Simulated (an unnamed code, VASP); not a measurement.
Two plane-wave programs on B

```
B
1.0
     1.68673    0.00000    0.00000
    -0.84337    1.46075    0.00000
     0.00000    0.00000    7.07166
B
2
Direct
  0.33333 0.66667 0.25000
  0.66667 0.33333 0.75000
```

Alike in both runs: task single point; functional PBEsol; k mesh 23 × 23 × 5; occupations fermi-dirac, width 0.1 eV; no spin polarisation.

```csv
,VASP,unnamed code
version,VASP 6.6.1,unnamed code
potentials or method,"VASP PAW PBE potentials, release 64 (B)","plane waves (420 eV) with PAW, scalar-relativistic"
plane-wave cutoff (eV),500,420
valence electrons in the cell,6,6
```

The unnamed code gave:

```
pressure (GPa)                                                : 7.2
traceless stress, the component that is largest in VASP (GPa) : -7.30
```

Question: What did VASP give for the same quantities?

Answer: Pressure (GPa): 7.5; traceless stress, the component that is largest in VASP (GPa): -7.64.

VASP's potentials were made for PBE, not for PBEsol, and the unnamed code warns of the same on its side.
